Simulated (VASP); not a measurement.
# I (Im-3m) in VASP: notebook

I is run at these levels: r2SCAN, PBE, LDA; tasks: single point.

Everything below comes from runs of VASP 6.6.1. Logs are shortened: lines on timing, memory, paths and dates and some standing lists are left out, and cuts for length are marked.

### Step 1. The cell of the first run

Symmetry: Im-3m, No. 229, cubic system. Conventional cell: a = 4.099 Å, b = 4.099 Å, c = 4.099 Å, α = 90.00°, β = 90.00°, γ = 90.00°. I (site symmetry m-3m) has 14 I at 3.55 to 4.10 Å within 4.7 Å.

### Step 2. Single point, r2SCAN (34.43 Å³/atom)

The input, POSCAR:

```
I
1.0
   -2.0493335735      2.0493335735      2.0493335735
    2.0493335735     -2.0493335735      2.0493335735
    2.0493335735      2.0493335735     -2.0493335735
I
1
Direct
    0.0000000000      0.0000000000      0.0000000000
```

The input, INCAR.step1:

```
  PREC = Accurate
  ENCUT = 550
  ISMEAR = -1
  SIGMA = 0.03
  LREAL = False
  LASPH = True
  NELM = 120
  NBANDS = 10
  GGA = PE
  ALGO = Normal
  EDIFF = 1E-5
  LWAVE = True
  LCHARG = False
  GGA_COMPAT = False
```

The input, INCAR.step2:

```
  PREC = Accurate
  ENCUT = 550
  EDIFF = 1E-6
  ISMEAR = -1
  SIGMA = 0.03
  LREAL = False
  LASPH = True
  NELM = 120
  ALGO = Normal
  ISIF = 2
  LWAVE = False
  LCHARG = False
  METAGGA = R2SCAN
  LMIXTAU = True
  NBANDS = 10
  ISTART = 1
  GGA_COMPAT = False
```

The input, KPOINTS:

```
regular mesh
0
Gamma
  14 14 14
```

Potentials or basis: VASP PAW PBE potentials, release 64 (I).

Run with:

```bash
cat potpaw_PBE.64/I/POTCAR > POTCAR
cp INCAR.step1 INCAR
mpirun -np 1 vasp_std > vasp.out
cp INCAR.step2 INCAR
mpirun -np 1 vasp_std > vasp.out
```

OUTCAR:

```text
PREC = Accurate
   ENCUT = 550
   EDIFF = 1E-6
   ISMEAR = -1
   LREAL = False
   LASPH = True
   NELM = 120
   ISIF = 2
   METAGGA = R2SCAN
   ISTART = 1

 ion  position               nearest neighbor table
   1  0.000  0.000  0.000-

  LATTYP: Found a body centered cubic cell.
 ALAT       =     4.0986671470

  Lattice vectors:

 A1 = (  -2.0493335735,   2.0493335735,   2.0493335735)
 A2 = (   2.0493335735,  -2.0493335735,   2.0493335735)
 A3 = (   2.0493335735,   2.0493335735,  -2.0493335735)

Analysis of symmetry for initial positions (statically):
=====================================================================
 Subroutine PRICEL returns:
 Original cell was already a primitive cell.

 Routine SETGRP: Setting up the symmetry group for a
 body centered cubic supercell.

 Subroutine GETGRP returns: Found 48 space group operations
 (whereof 48 operations were pure point group operations)
 out of a pool of 48 trial point group operations.

The static configuration has the point symmetry O_h .

Analysis of symmetry for dynamics (positions and initial velocities):
=====================================================================
 Subroutine PRICEL returns:
 Original cell was already a primitive cell.

 Routine SETGRP: Setting up the symmetry group for a
 body centered cubic supercell.

 Subroutine GETGRP returns: Found 48 space group operations
 (whereof 48 operations were pure point group operations)
 out of a pool of 48 trial point group operations.

The dynamic configuration has the point symmetry O_h .

 Subroutine INISYM returns: Found 48 space group operations
 (whereof 48 operations are pure point group operations),
 and found     1 'primitive' translations

----------------------------------------------------------------------------------------

                                     Primitive cell

  volume of cell :      34.4269

  direct lattice vectors                    reciprocal lattice vectors
    -2.049333573  2.049333573  2.049333573     0.000000000  0.243981754  0.243981754
     2.049333573 -2.049333573  2.049333573     0.243981754  0.000000000  0.243981754
     2.049333573  2.049333573 -2.049333573     0.243981754  0.243981754  0.000000000

  length of vectors
     3.549549871  3.549549871  3.549549871     0.345042306  0.345042306  0.345042306

  position of ions in fractional coordinates (direct lattice)
     0.000000000  0.000000000  0.000000000

  ion indices of the primitive-cell ions
   primitive index   ion index
                 1           1

----------------------------------------------------------------------------------------

 KPOINTS: regular mesh

Automatic generation of k-mesh.
 Grid dimensions read from file:
 generate k-points for:   14   14   14

 Generating k-lattice:

  Cartesian coordinates                     Fractional coordinates (reciprocal lattice)
     0.000000000  0.017427268  0.017427268     0.071428571  0.000000000  0.000000000
     0.017427268  0.000000000  0.017427268     0.000000000  0.071428571  0.000000000
     0.017427268  0.017427268  0.000000000     0.000000000  0.000000000  0.071428571

  Length of vectors
     0.024645879  0.024645879  0.024645879

  Shift w.r.t. Gamma in fractional coordinates (k-lattice)
     0.000000000  0.000000000  0.000000000

 Subroutine IBZKPT returns following result:
 ===========================================

 Found    104 irreducible k-points:

 Following reciprocal coordinates:
            Coordinates               Weight
  0.000000  0.000000  0.000000      1.000000
  0.071429  0.000000  0.000000     12.000000
  0.142857  0.000000  0.000000     12.000000
  0.214286  0.000000  0.000000     12.000000
  0.285714  0.000000  0.000000     12.000000
  0.357143  0.000000  0.000000     12.000000
[... 16 lines left out ...]
  0.285714  0.285714  0.000000     24.000000
  0.357143  0.285714  0.000000     24.000000
 [... further k-points ...]
   k-points           NKPTS =    104   k-points in BZ     NKDIM =    104   number of bands    NBANDS=     10
   number of dos      NEDOS =    301   number of ions     NIONS =      1
   total plane-waves  NPLWV =  21952
   dimension x,y,z NGX =    28 NGY =   28 NGZ =   28
   dimension x,y,z NGXF=    56 NGYF=   56 NGZF=   56
   ions per type =               1
   NGX,Y,Z   is equivalent  to a cutoff of  13.11, 13.11, 13.11 a.u.
   NGXF,Y,Z  is equivalent  to a cutoff of  26.23, 26.23, 26.23 a.u.
 SYSTEM =  unknown system
   PREC   = accura    normal or accurate (medium, high low for compatibility)
   ISTART =      1    job   : 0-new  1-cont  2-samecut
   ICHARG =      0    charge: 1-file 2-atom 10-const
   ISPIN  =      1    spin polarized calculation?
   LNONCOLLINEAR =      F non collinear calculations
   LSORBIT =      F    spin-orbit coupling
   LASPH  =      T    aspherical Exc in radial PAW
   ENCUT  =  550.0 eV  40.42 Ry    6.36 a.u.   6.79  6.79  6.79*2*pi/ulx,y,z
   NELM   =    120;   NELMIN=  2; NELMDL=  0     # of ELM steps
   EDIFF  = 0.1E-05   stopping-criterion for ELM
   LREAL  =      F    real-space projection
   EDIFFG = 0.1E-04   stopping-criterion for IOM
   NSW    =      0    number of steps for IOM
   IBRION =     -1    ionic relax: 0-MD 1-quasi-New 2-CG
   NFREE  =      0    steps in history (QN), initial steepest desc. (CG)
   ISIF   =      2    stress and relaxation
   ISYM   =      2    0-nonsym 1-usesym 2-fastsym
   POTIM  = 0.5000    time-step for ionic-motion
   TEBEG  =    0.0;   TEEND  =   0.0 temperature during run
   PSTRESS=    0.0 pullay stress
   NELECT =       7.0000    total number of electrons
   NUPDOWN=      -1.0000    fix difference up-down
   EMIN   =  10.00;   EMAX   =-10.00  energy-range for DOS
   EFERMI =   0.00;   METHOD = LEGACY
   ISMEAR =    -1;   SIGMA  =   0.03  broadening in eV -4-tet -1-fermi 0-gaus
   EFERMI_NEDOS =   21; number of points for ismear=-14 and -15
   IALGO  =     38    algorithm
   IMIX   =      4    mixing-type and parameters
     AMIX     =   0.40;   BMIX     =  1.00
     AMIX_MAG =   1.60;   BMIX_MAG =  1.00
  volume/ion in A,a.u.               =      34.43       232.32
  Fermi-wavevector in a.u.,A,eV,Ry     =   0.962664  1.819172 12.608825  0.926723
  Thomas-Fermi vector in A             =   2.092143
   LORBIT       =      0    0 simple, 1 ext, 2 COOP (PROOUT), +10 PAW based schemes
   METAGGA = R2SCAN    functional components
   LHFCALC =     F    Hartree Fock is set to
   AEXX    =    0.0000 exact exchange contribution
   IVDW    =     0    specifies the selected vdW correction
   LEPSILON=     F    determine dielectric tensor
   LRPA    =     F    only Hartree local field effects (RPA)
 non-spin polarized calculation
  energy-cutoff  :      550.00
  volume of cell :       34.43
 maximum number of plane-waves:      1048
   NGX = 13   NGY = 13   NGZ = 13

 number of electron       7.0000000 magnetization

 Free energy of the ion-electron system (eV)
  ---------------------------------------------------
  ext. energy  EPLUGINS =         0.00000000
  ---------------------------------------------------
  free energy    TOTEN  =       -24.05452906 eV

  energy without entropy =      -24.04776689  energy(sigma->0) =      -24.05114798

 E-fermi :   4.6309     XC(G=0):  -9.5823

 val. band max:        4.6295340403   @ k =  -0.4286  -0.4286   0.0714
 cond. band min:       4.6316747560   @ k =  -0.3571  -0.4286   0.0714
 fundamental gap:      0.0021407157
 Fermi energy:         4.6309497476

 k-point     1 :       0.0000    0.0000    0.0000
  band No.  band energies     occupation
      1      -9.5368      2.00000
      2       5.5132      0.00000
      3       5.5132      0.00000
      4       5.5132      0.00000
      5      12.7830      0.00000
      6      14.9177      0.00000
      7      14.9177      0.00000
      8      14.9177      0.00000
      9      17.3436      0.00000
     10      17.3436      0.00000

 k-point     2 :       0.0714    0.0000    0.0000
  band No.  band energies     occupation
      1      -9.4741      2.00000
      2       5.1025      0.00000
      3       5.3917      0.00000
      4       5.4964      0.00000
      5      13.1116      0.00000
      6      14.6237      0.00000
      7      14.7949      0.00000
      8      15.2036      0.00000
      9      16.6380      0.00000
     10      17.0309      0.00000

 k-point     3 :       0.1429    0.0000    0.0000
  band No.  band energies     occupation
      1      -9.2910      2.00000
      2       4.1079      2.00000
      3       5.0765      0.00000
      4       5.4484      0.00000
      5      13.2729      0.00000
      6      14.0195      0.00000
      7      14.9227      0.00000
      8      16.0100      0.00000
      9      16.5224      0.00000
     10      16.7019      0.00000

 k-point     4 :       0.2143    0.0000    0.0000
  band No.  band energies     occupation
      1      -9.0038      2.00000
      2       2.8957      2.00000
      3       4.6731      0.39368
      4       5.3775      0.00000
      5      12.5922      0.00000
      6      13.4029      0.00000
      7      15.7736      0.00000
      8      16.6166      0.00000
      9      17.2267      0.00000
     10      17.2675      0.00000
[... 222 lines left out ...]
 k-point    22 :       0.3571    0.2143    0.0000
  band No.  band energies     occupation
      1      -7.7210      2.00000
      2       0.3070      2.00000
      3       2.2024      2.00000
      4       4.5591      1.83278
      5      12.1154      0.00000
      6      13.9802      0.00000
      7      16.4185      0.00000
      8      17.4327      0.00000
      9      20.4452      0.00000
     10      21.9103      0.00000

 k-point    23 :       0.2857    0.2857    0.0000
  band No.  band energies     occupation
      1      -7.7013      2.00000
      2       0.5767      2.00000
      3       1.7713      2.00000
      4       4.5151      1.95886
      5      12.3200      0.00000
      6      14.2887      0.00000
      7      16.0879      0.00000
      8      17.9991      0.00000
      9      19.3873      0.00000
     10      22.2752      0.00000

 k-point    24 :       0.3571    0.2857    0.0000
  band No.  band energies     occupation
      1      -7.6289      2.00000
      2       0.6779      2.00000
      3       1.4065      2.00000
      4       4.4812      1.98648
      5      12.3485      0.00000
      6      14.6751      0.00000
      7      15.6101      0.00000
      8      18.3847      0.00000
      9      19.8082      0.00000
     10      21.8207      0.00000

 [... further k-points ...]

------------------------ aborting loop because EDIFF is reached ----------------------------------------

  FORCE on cell =-STRESS in cart. coord.  units (eV):
  Direction    XX          YY          ZZ          XY          YZ          ZX
  --------------------------------------------------------------------------------------
  -------------------------------------------------------------------------------------
  Total        0.2497523      0.2497523      0.2497523      0.0000000      0.0000000      0.0000000
  in kB       11.6231019     11.6231019     11.6231019      0.0000000      0.0000000      0.0000000
  external PRESSURE =      11.6231019 kB  Pullay stress =       0.0000000 kB

 VOLUME and BASIS-vectors are now :
 -----------------------------------------------------------------------------
  energy-cutoff  :      550.00
  volume of cell :       34.43
      direct lattice vectors                 reciprocal lattice vectors
    -2.049333573  2.049333573  2.049333573     0.000000000  0.243981754  0.243981754
     2.049333573 -2.049333573  2.049333573     0.243981754  0.000000000  0.243981754
     2.049333573  2.049333573 -2.049333573     0.243981754  0.243981754  0.000000000

 POSITION                                       TOTAL-FORCE (eV/Angst)
 -----------------------------------------------------------------------------------
      0.00000      0.00000      0.00000         0.000000     -0.000000      0.000000
 -----------------------------------------------------------------------------------
    total drift:                               -0.000000      0.000000      0.000000

  FREE ENERGIE OF THE ION-ELECTRON SYSTEM (eV)
  ---------------------------------------------------
  free  energy   TOTEN  =       -24.0545290640 eV

  energy  without entropy=      -24.0477668918  energy(sigma->0) =      -24.05114798
```

Wall time 2 min (1 thread of Intel Xeon 8481C, shared host); peak memory 0.19 GiB.

Results:

```yaml
Free_energy: -24.0545 eV
Pressure: 1.2 GPa
Band_gap_on_the_k_mesh: zero (an odd number of electrons rules out a gap without spin polarisation)
```

Levels at points of the mesh, in eV from the Fermi level:
| k point | band 1 | band 2 | band 3 | band 4 | band 5 | band 6 | band 7 | band 8 |
| --- | --- | --- | --- | --- | --- | --- | --- | --- |
| (0.00, 0.00, 0.00) | -14.17 | 0.88 | 0.88 | 0.88 | 8.15 | 10.29 | 10.29 | 10.29 |
| (0.50, 0.00, 0.00) | -12.49 | -4.89 | -0.95 | 0.52 | 6.26 | 7.56 | 13.78 | 14.09 |
| (0.50, 0.50, 0.50) | -11.37 | -2.93 | -2.93 | -2.93 | 4.76 | 4.76 | 17.53 | 17.54 |

Caveat: the PAW data sets were made with another functional, which shifts forces and pressure a little; spin-orbit coupling is left out, which moves the levels of the heavy elements; an odd number of electrons without spin polarisation forces a metal; a magnetic or distorted state may lie lower.

[end of part 1 of 2]
